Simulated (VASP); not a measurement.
# W3S in VASP: further runs

The runs below take W3S through relaxation of the atoms, single point, with PBE.

Program: VASP 6.6.1. These are calculated values, not measurements. Logs are shortened: lines on timing, memory, paths and dates and some standing lists are left out, and cuts for length are marked.

## Step 1: The cell of the first run

The cell holds a slab with vacuum, 4 atoms: a = 2.855 Å, b = 2.855 Å, c = 19.445 Å, α = 90.00°, β = 90.00°, γ = 90.00°.

## Step 2: Relaxation of the atoms, PBE

File INCAR:

```
  ALGO = Normal
  DIPOL = 0.5 0.5 0.356
  EDIFF = 1E-7
  EDIFFG = -0.025
  ENCUT = 520
  GGA = PE
  IBRION = 2
  IDIPOL = 3
  ISIF = 2
  ISMEAR = 0
  LASPH = T
  LCHARG = F
  LDIPOL = T
  LREAL = F
  LWAVE = F
  NELM = 60
  NSW = 36
  PREC = Accurate
  SIGMA = 0.1
```

File KPOINTS:

```
k-points
0
Gamma
  9 9 1
```

File POSCAR:

```
W3S
1.0
    2.8547213223      0.0000000000      0.0000000000
    0.0000000000      2.8547213223      0.0000000000
    0.0000000000      0.0000000000     19.4446428902
W S
3 1
Selective dynamics
Direct
    0.5000000000      0.5000000000      0.2057121863  F F F
    0.0000000000      0.0000000000      0.3071173012  F F F
    0.5000000000      0.5000000000      0.4085774645  F F F
    0.8333333333      0.8333333333      0.5023887901  F F T
```

Potentials or basis: VASP PAW PBE potentials, release 64 (W_sv, S).

The run is started by

```console
$ cat potpaw_PBE.64/W_sv/POTCAR potpaw_PBE.64/S/POTCAR > POTCAR
$ mpirun -np 1 vasp_std > vasp.out
```

OUTCAR:

```text
EDIFF = 1E-7
   EDIFFG = -0.025
   ENCUT = 520
   GGA = PE
   IBRION = 2
   ISIF = 2
   ISMEAR = 0
   LASPH = T
   LREAL = F
   NELM = 60
   NSW = 36
   PREC = Accurate

 ion  position               nearest neighbor table
   1  0.500  0.500  0.206-   2 2.82   2 2.82   2 2.82   2 2.82
   2  0.000  0.000  0.307-   1 2.82   1 2.82   1 2.82   1 2.82   3 2.82   3 2.82   3 2.82   3 2.82

   3  0.500  0.500  0.409-   4 2.27   4 2.80   4 2.80   2 2.82   2 2.82   2 2.82   2 2.82
   4  0.833  0.833  0.502-   3 2.27   3 2.80   3 2.80

  LATTYP: Found a simple tetragonal cell.
 ALAT       =     2.8547213223
 C/A-ratio  =     6.8113979247

  Lattice vectors:

 A1 = (   2.8547213223,   0.0000000000,   0.0000000000)
 A2 = (   0.0000000000,   2.8547213223,   0.0000000000)
 A3 = (   0.0000000000,   0.0000000000,  19.4446428902)

Analysis of symmetry for initial positions (statically):
=====================================================================
 Subroutine PRICEL returns:
 Original cell was already a primitive cell.

 Routine SETGRP: Setting up the symmetry group for a
 simple tetragonal supercell.

 Subroutine GETGRP returns: Found  2 space group operations
 (whereof  2 operations were pure point group operations)
 out of a pool of 16 trial point group operations.

The static configuration has the point symmetry C_1h.

Analysis of symmetry for dynamics (positions and initial velocities):
=====================================================================
 Subroutine PRICEL returns:
 Original cell was already a primitive cell.

 Routine SETGRP: Setting up the symmetry group for a
 simple tetragonal supercell.

 Subroutine GETGRP returns: Found  2 space group operations
 (whereof  2 operations were pure point group operations)
 out of a pool of 16 trial point group operations.

The dynamic configuration has the point symmetry C_1h.

Analysis of constrained symmetry for selective dynamics:
=====================================================================
 Subroutine PRICEL returns:
 Original cell was already a primitive cell.

 Routine SETGRP: Setting up the symmetry group for a
 simple tetragonal supercell.

 Subroutine GETGRP returns: Found  2 space group operations
 (whereof  2 operations were pure point group operations)
 out of a pool of 16 trial point group operations.

[... 123 lines left out ...]
     AMIX_MAG =   1.60;   BMIX_MAG =  1.00
  volume/ion in A,a.u.               =      39.62       267.34
  Fermi-wavevector in a.u.,A,eV,Ry     =   1.099460  2.077678 16.446890  1.208812
  Thomas-Fermi vector in A             =   2.235855
   LORBIT       =      0    0 simple, 1 ext, 2 COOP (PROOUT), +10 PAW based schemes
   GGA     = PE    functional components
   LHFCALC =     F    Hartree Fock is set to
   AEXX    =    0.0000 exact exchange contribution
   IVDW    =     0    specifies the selected vdW correction
   LEPSILON=     F    determine dielectric tensor
   LRPA    =     F    only Hartree local field effects (RPA)
 conjugate gradient relaxation of ions
 non-spin polarized calculation
 Gauss-broadening in eV      SIGMA  =   0.10
  energy-cutoff  :      520.00
  volume of cell :      158.46
 maximum number of plane-waves:      4297
 NGX is ok and might be reduce to    24
   NGX = 11   NGY = 11   NGZ = 73

--------------------------------------- Ionic step        1  -------------------------------------------

 number of electron      47.9999995 magnetization

 Free energy of the ion-electron system (eV)
  ---------------------------------------------------
  ext. energy  EPLUGINS =         0.00000000
  ---------------------------------------------------
  free energy    TOTEN  =       -39.79885865 eV

  energy without entropy =      -39.77589040  energy(sigma->0) =      -39.78737453

------------------------ aborting loop because EDIFF is reached ----------------------------------------

  FORCE on cell =-STRESS in cart. coord.  units (eV):
  Direction    XX          YY          ZZ          XY          YZ          ZX
  --------------------------------------------------------------------------------------
  -------------------------------------------------------------------------------------
  Total       -1.0926272     -1.0926272     -1.0791104      2.1438758      1.4584299      1.4584288
  in kB      -11.0472757    -11.0472757    -10.9106101     21.6761819     14.7458132     14.7458023
  external PRESSURE =     -11.0017205 kB  Pullay stress =       0.0000000 kB
[... 57 lines left out ...]
  FREE ENERGIE OF THE ION-ELECTRON SYSTEM (eV)
  ---------------------------------------------------
  free  energy   TOTEN  =       -39.8026057833 eV

  energy  without entropy=      -39.7796618391  energy(sigma->0) =      -39.79113381

 dipolmoment           0.000000      0.000000      0.000760 electrons x Angstroem

--------------------------------------- Ionic step        3  -------------------------------------------

 number of electron      47.9999995 magnetization

 dipolmoment           0.000000      0.000000     -0.003613 electrons x Angstroem

 Free energy of the ion-electron system (eV)
  ---------------------------------------------------
  ext. energy  EPLUGINS =         0.00000000
  ---------------------------------------------------
  free energy    TOTEN  =       -39.80365879 eV

  energy without entropy =      -39.78073097  energy(sigma->0) =      -39.79219488

 E-fermi :   1.5251     XC(G=0):  -6.1540

 val. band max:        1.4844731930   @ k =  -0.2222   0.2222   0.0000
 cond. band min:       1.5392487005   @ k =  -0.1111   0.2222   0.0000
 fundamental gap:      0.0547755075
 Fermi energy:         1.5251020548

 k-point     1 :       0.0000    0.0000    0.0000
  band No.  band energies     occupation
      1     -72.6612      2.00000
      2     -72.3316      2.00000
      3     -72.0658      2.00000
      4     -37.1393      2.00000
      5     -36.7692      2.00000
      6     -36.6145      2.00000
[... 733 lines left out ...]
     27       4.4511      0.00000
     28       4.9536      0.00000

 [... further k-points ...]

------------------------ aborting loop because EDIFF is reached ----------------------------------------

 vacuum level on the upper side and lower side of the slab       (xc-potential included)        -0.052        -0.022

  FORCE on cell =-STRESS in cart. coord.  units (eV):
  Direction    XX          YY          ZZ          XY          YZ          ZX
  --------------------------------------------------------------------------------------
  -------------------------------------------------------------------------------------
  Total       -0.7823328     -0.7823328     -0.4208221      2.3528452      1.7193616      1.7193606
  in kB       -7.9099679     -7.9099679     -4.2548250     23.7890188     17.3840275     17.3840176
  external PRESSURE =      -6.6915869 kB  Pullay stress =       0.0000000 kB
[... 19 lines left out ...]
  FREE ENERGIE OF THE ION-ELECTRON SYSTEM (eV)
  ---------------------------------------------------
  free  energy   TOTEN  =       -39.8036587855 eV

  energy  without entropy=      -39.7807309733  energy(sigma->0) =      -39.79219488

 reached required accuracy - stopping structural energy minimisation

 vacuum level on the upper side and lower side of the slab         6.049         6.045
```

OSZICAR:

```text
N       E                     dE             d eps       ncg     rms          rms(c)
DAV:   1     0.530210177590E+03    0.53021E+03   -0.29491E+04  1696   0.162E+03
DAV:   2    -0.167594405891E+02   -0.54697E+03   -0.53852E+03  1652   0.473E+02
DAV:   3    -0.414463298353E+02   -0.24687E+02   -0.23700E+02  1780   0.956E+01
[... 44 lines left out ...]
DAV:   7    -0.398036589623E+02    0.18086E-05   -0.32679E-05  1812   0.370E-02    0.713E-03
DAV:   8    -0.398036584882E+02    0.47410E-06   -0.64097E-06  1720   0.180E-02    0.523E-03
DAV:   9    -0.398036585875E+02   -0.99357E-07   -0.13748E-06  1448   0.719E-03    0.105E-03
DAV:  10    -0.398036587052E+02   -0.11766E-06   -0.15315E-07  1144   0.239E-03    0.118E-03
DAV:  11    -0.398036587855E+02   -0.80332E-07   -0.31202E-08   920   0.112E-03
   3 F= -.39803659E+02 E0= -.39792195E+02  d E =-.480013E-02
```

CONTCAR:

```text
W3S
   1.00000000000000
     2.8547213223000001    0.0000000000000000    0.0000000000000000
     0.0000000000000000    2.8547213223000001    0.0000000000000000
     0.0000000000000000    0.0000000000000000   19.4446428902000008
  W               S
     3     1
Selective dynamics
Direct
     0.5000000000000000    0.5000000000000000    0.2057121862999978   F   F   F
     0.0000000000000000    0.0000000000000000    0.3071173012000017   F   F   F
     0.5000000000000000    0.5000000000000000    0.4085774644999987   F   F   F
     0.8333333332999970    0.8333333332999970    0.5009128276266288   F   F   T

  0.00000000E+00  0.00000000E+00  0.00000000E+00
  0.00000000E+00  0.00000000E+00  0.00000000E+00
  0.00000000E+00  0.00000000E+00  0.00000000E+00
  0.00000000E+00  0.00000000E+00  0.00000000E+00
```

Run time: 4.9 min. Hardware: 1 thread of Intel Xeon Platinum 8259CL at 2.50GHz (Skylake/Cascade Lake), shared host; peak memory 0.33 GiB.

What came out:

| Item | Value |
| --- | --- |
| Free energy | -39.8037 eV |
| Energy gained by relaxing | 1.2 meV/atom |
| Ionic steps | 3 |
| Band gap on the k mesh | zero (bands 24 and 25 overlap by 0.92 eV) |

Step by step:
```
step  energy change (eV)  largest force on free atoms (eV/Å)  pressure (GPa)
   1              0.0000                              0.3236           -1.10
   2             -0.0037                              0.1540           -0.87
   3             -0.0048                              0.0046           -0.67
```

Final structure:
```cif
data_structure
_symmetry_space_group_name_H-M 'P 1'
_symmetry_Int_Tables_number 1
_cell_length_a 2.8547
_cell_length_b 2.8547
_cell_length_c 19.4446
_cell_angle_alpha 90.000
_cell_angle_beta 90.000
_cell_angle_gamma 90.000
_cell_volume 158.46
loop_
_atom_site_label
_atom_site_type_symbol
_atom_site_fract_x
_atom_site_fract_y
_atom_site_fract_z
_atom_site_occupancy
W1 W 0.50000 0.50000 0.20571 1
W2 W 0.00000 0.00000 0.30712 1
W3 W 0.50000 0.50000 0.40858 1
S1 S 0.83333 0.83333 0.50091 1
```

Caveat: spin-orbit coupling is left out, which moves the levels of the heavy elements.

(Part 1 of 2 ends here.)
